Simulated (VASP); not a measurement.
A run of VASP 6.6.1:

Contents of INCAR:

```
SYSTEM = InP
ALGO = Normal
EDIFF = 1E-8
ENCUT = 520
GGA = PE
IBRION = 8
ISIF = 2
ISMEAR = 0
LASPH = .True.
LCHARG = .False.
LREAL = .False.
LWAVE = .False.
NELM = 60
NSW = 1
PREC = Accurate
SIGMA = 0.15
```

File KPOINTS:

```
k-points
0
Gamma
  18 18 18
  0 0 0
```

The input POSCAR:

```
InP
1.0
    0.0000000000      2.7701604146      2.7701604146
    2.7701604146      0.0000000000      2.7701604146
    2.7701604146      2.7701604146      0.0000000000
In P
1 1
Direct
    0.0000000000      0.0000000000      0.0000000000
    0.5000000000      0.5000000000      0.5000000000
```

Potentials or basis: VASP PAW PBE potentials, release 64 (In_d, P).

Launch:

```sh
$ cat potpaw_PBE.64/In_d/POTCAR potpaw_PBE.64/P/POTCAR > POTCAR
$ mpirun -np 1 vasp_std > vasp.out
```

Hardware: 1 thread of AMD EPYC 7R13 (shared host).

**Question.** How long does it take, and how much memory?

**Answer.** Run time: 30 min on 1 thread of AMD EPYC 7R13 (shared host), peak memory 0.66 GiB. Counts: scf iterations 46, k points 195.
